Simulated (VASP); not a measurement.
# Rh (Fm-3m) in VASP: a series of runs, part 2 of 2

VASP 6.6.1. Earlier steps stand in the parts before.

### Step 3. Single point, PBEsol

This run uses another cell than the first one, of 12.83 Å³/atom.

INCAR reads:

```
SYSTEM = Rh
PREC     = Accurate       ! precision mode
ENCUT    = 500            ! plane-wave cutoff, eV
EDIFF    = 1E-6           ! SCF threshold, eV
ISMEAR   = -1             ! smearing method
SIGMA    = 0.15           ! smearing width, eV
LREAL    = .FALSE.        ! projectors in reciprocal space
LASPH    = .TRUE.         ! aspherical terms in the spheres
NELM     = 120            ! most SCF steps
ALGO     = Normal         ! electronic algorithm
ISIF     = 2              ! what is computed and relaxed
LWAVE    = .FALSE.        ! write WAVECAR
LCHARG   = .FALSE.        ! write CHGCAR
GGA      = PS             ! functional
NBANDS   = 14             ! bands
GGA_COMPAT= .FALSE.
```

KPOINTS reads:

```
regular mesh
0
G
  20 20 20
  0 0 0
```

POSCAR reads:

```
Rh
1.0
    0.0000000000      1.8582550123      1.8582550123
    1.8582550123      0.0000000000      1.8582550123
    1.8582550123      1.8582550123      0.0000000000
Rh
1
Direct
    0.0000000000      0.0000000000      0.0000000000
```

Potentials or basis: VASP PAW PBE potentials, release 64 (Rh_pv).

Started as:

```
$ cat potpaw_PBE.64/Rh_pv/POTCAR > POTCAR
$ mpirun -np 1 vasp_std > vasp.out
```

Run time: 28 s. Hardware: 1 thread of Intel Xeon 8481C, shared host; peak memory 0.16 GiB.

It converged, with:

```yaml
Free_energy: -8.1476 eV
Pressure: 18.0 GPa
Band_gap_on_the_k_mesh: zero (an odd number of electrons rules out a gap without spin polarisation)
```

Levels at points of the mesh, in eV from the Fermi level:
| k point | band 3 | band 4 | band 5 | band 6 | band 7 | band 8 | band 9 | band 10 | band 11 | band 12 |
| --- | --- | --- | --- | --- | --- | --- | --- | --- | --- | --- |
| (0.00, 0.00, 0.00) | -46.43 | -8.56 | -3.43 | -3.43 | -3.43 | -1.07 | -1.07 | 15.87 | 20.19 | 21.72 |
| (0.50, 0.00, 0.00) | -46.56 | -6.75 | -3.52 | -3.52 | 0.59 | 0.68 | 0.68 | 9.35 | 15.40 | 20.20 |
| (0.50, 0.50, 0.00) | -46.77 | -7.02 | -6.62 | 0.65 | 1.14 | 1.14 | 3.29 | 13.15 | 13.65 | 13.65 |

Caveat: the cell stands under pressure; the PAW data sets were made with another functional, which shifts forces and pressure a little.

### Step 4. Single point, PBEsol

This run uses another cell than the first one, of 12.32 Å³/atom.

INCAR reads:

```
ALGO = Normal
EDIFF = 1E-6
ENCUT = 500
GGA = PS
GGA_COMPAT = False
ISIF = 2
ISMEAR = -1
LASPH = True
LCHARG = True
LELF = True
LREAL = False
LVHAR = True
LWAVE = False
NBANDS = 14
NELM = 120
PREC = Accurate
SIGMA = 0.15
```

KPOINTS reads:

```
k-points
0
Gamma
  20 20 20
```

POSCAR reads:

```
Rh
1.0
    0.0000000000      1.8331790915      1.8331790915
    1.8331790915      0.0000000000      1.8331790915
    1.8331790915      1.8331790915      0.0000000000
Rh
1
Direct
    0.0000000000      0.0000000000      0.0000000000
```

Potentials or basis: VASP PAW PBE potentials, release 64 (Rh_pv).

Started as:

```
$ cat potpaw_PBE.64/Rh_pv/POTCAR > POTCAR
$ mpirun -np 1 vasp_std > vasp.out
```

OUTCAR:

```text
EDIFF = 1E-6
   ENCUT = 500
   GGA = PS
   ISIF = 2
   ISMEAR = -1
   LASPH = True
   LREAL = False
   NELM = 120
   PREC = Accurate

 ion  position               nearest neighbor table
   1  0.000  0.000  0.000-

  LATTYP: Found a face centered cubic cell.
 ALAT       =     3.6663581830

  Lattice vectors:

 A1 = (   0.0000000000,   1.8331790915,   1.8331790915)
 A2 = (   1.8331790915,   0.0000000000,   1.8331790915)
 A3 = (   1.8331790915,   1.8331790915,   0.0000000000)

Analysis of symmetry for initial positions (statically):
=====================================================================
 Subroutine PRICEL returns:
 Original cell was already a primitive cell.

 Routine SETGRP: Setting up the symmetry group for a
 face centered cubic supercell.

 Subroutine GETGRP returns: Found 48 space group operations
 (whereof 48 operations were pure point group operations)
 out of a pool of 48 trial point group operations.

The static configuration has the point symmetry O_h .

Analysis of symmetry for dynamics (positions and initial velocities):
=====================================================================
[... 169 lines left out ...]
      6      10.2259      2.00000
      7      10.2259      2.00000
      8      12.7339      1.99903
      9      12.7339      1.99903
     10      29.6713      0.00000
     11      33.9549      0.00000
     12      35.7649      0.00000
     13      35.7649      0.00000
     14      35.7649      0.00000
[... 377 lines left out ...]
      1     -33.5244      2.00000
      2     -32.7795      2.00000
      3     -32.7436      2.00000
      4       7.0232      2.00000
      5      10.2882      2.00000
      6      10.3883      2.00000
      7      11.9659      1.99999
      8      13.6645      1.61269
      9      14.5470      0.02292
     10      26.3002      0.00000
     11      30.4075      0.00000
     12      33.9601      0.00000
     13      36.8212      0.00000
     14      38.4361      0.00000

 [... further k-points ...]

------------------------ aborting loop because EDIFF is reached ----------------------------------------

  FORCE on cell =-STRESS in cart. coord.  units (eV):
  Direction    XX          YY          ZZ          XY          YZ          ZX
  --------------------------------------------------------------------------------------
  -------------------------------------------------------------------------------------
  Total        2.6913567      2.6913567      2.6913567      0.0000000     -0.0000000     -0.0000000
  in kB      349.9751109    349.9751109    349.9751109      0.0000000     -0.0000000     -0.0000000
  external PRESSURE =     349.9751109 kB  Pullay stress =       0.0000000 kB

 VOLUME and BASIS-vectors are now :
 -----------------------------------------------------------------------------
  energy-cutoff  :      500.00
  volume of cell :       12.32
      direct lattice vectors                 reciprocal lattice vectors
     0.000000000  1.833179091  1.833179091    -0.272750220  0.272750220  0.272750220
     1.833179091  0.000000000  1.833179091     0.272750220 -0.272750220  0.272750220
     1.833179091  1.833179091  0.000000000     0.272750220  0.272750220 -0.272750220

 POSITION                                       TOTAL-FORCE (eV/Angst)
 -----------------------------------------------------------------------------------
      0.00000      0.00000      0.00000         0.000000      0.000000     -0.000000
 -----------------------------------------------------------------------------------
    total drift:                                0.000000      0.000000      0.000000

  FREE ENERGIE OF THE ION-ELECTRON SYSTEM (eV)
  ---------------------------------------------------
  free  energy   TOTEN  =        -8.0636407626 eV

  energy  without entropy=       -7.9804677827  energy(sigma->0) =       -8.02205427
```

Wall time 33 s (1 thread of Intel Xeon 8481C, shared host); peak memory 0.15 GiB.

Results:

```
Free energy            : -8.0636 eV
Pressure               : 35.0 GPa
Band gap on the k mesh : zero (an odd number of electrons rules out a gap without spin polarisation)
```

Caveat: the cell stands under pressure; the PAW data sets were made with another functional, which shifts forces and pressure a little.

### Step 5. The runs side by side

| task | cell | gap on the mesh (eV) | pressure (GPa) |
| --- | --- | --- | --- |
| relaxation of cell and atoms | relaxed to 18 GPa from a = 2.656 Å, angles 60.0°, 1 atom | none | 18.0 |
| single point | a = 2.628 Å, angles 60.0°, 1 atom | none | 18.0 |
| single point | a = 2.593 Å, angles 60.0°, 1 atom | none | 35.0 |

Alike in all rows: level PBEsol; potentials or basis VASP PAW PBE potentials, release 64 (Rh_pv); no spin polarisation; k mesh 20 × 20 × 20; cutoff (eV) 500; smearing fermi-dirac 0.15 eV.

Caveats: the PAW data sets were made with another functional, which shifts forces and pressure a little; the cell stands under pressure (at least some runs); the cell is relaxed towards a set pressure, so the run minimises the enthalpy, not the energy (at least some runs).

Absolute energies hang on the potentials; compare differences alone.
